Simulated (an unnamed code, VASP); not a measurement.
**Ba2Al3C in VASP and in the unnamed code**

```
Ba Al C
1.0
     6.14789    0.00000    0.00000
    -3.07395    5.32423    0.00000
     0.00000    0.00000    3.84701
Ba Al C
2 3 1
Direct
  0.33333 0.66667 0.00000
  0.66667 0.33333 0.00000
  0.50000 0.00000 0.50000
  0.50000 0.50000 0.50000
  0.00000 0.50000 0.50000
  0.00000 0.00000 0.00000
```

Alike in both runs: task single point; functional r2SCAN; k mesh 3 × 3 × 6; occupations gaussian, width 0.1 eV; collinear spin.

```csv
,VASP,unnamed code
version,VASP 6.6.1,unnamed code
potentials or method,"VASP PAW PBE potentials, release 64 (Ba_sv, Al, C)","scalar-relativistic, plane waves, PAW"
plane-wave cutoff (eV),660,500
valence electrons in the cell,33,33
```

VASP gave:

| Item | Value |
| --- | --- |
| gap on the k mesh at the Fermi level (eV) | none |
| net moment per atom (μB) | 0.00 |
| size of the moment on the site where the two differ most (μB) | 0.00 |

Question: Which values does the unnamed code return?

Answer: gap on the k mesh at the Fermi level (eV): none; net moment per atom (μB): 0.05; size of the moment on the site where the two differ most (μB): 0.08.

VASP's potentials were made for PBE, not for r2SCAN. Site moments also hang on the region over which each program counts them. A gap of «none» marks a metal or a gap that the smearing closes. With one functional, cell and mesh, what is left measures potentials, basis and numerics. The unnamed code's warnings: stability check not made.

The k mesh is coarse, so the values compare programs but aren't converged. Spin-orbit coupling is off throughout.

Cost of the runs:

- unnamed code: 65 s of wall time on 1 thread of an Arm Neoverse V1, started by `dft run input.yaml --threads 1 --pin off --max-ram 2560MiB --backend cpu --events-out ev --progress --plain --runs-dir out`.

Each time is that of a single run on a shared host, so it is rough. A run may also have computed things that aren't shown. The unnamed code was a development build.
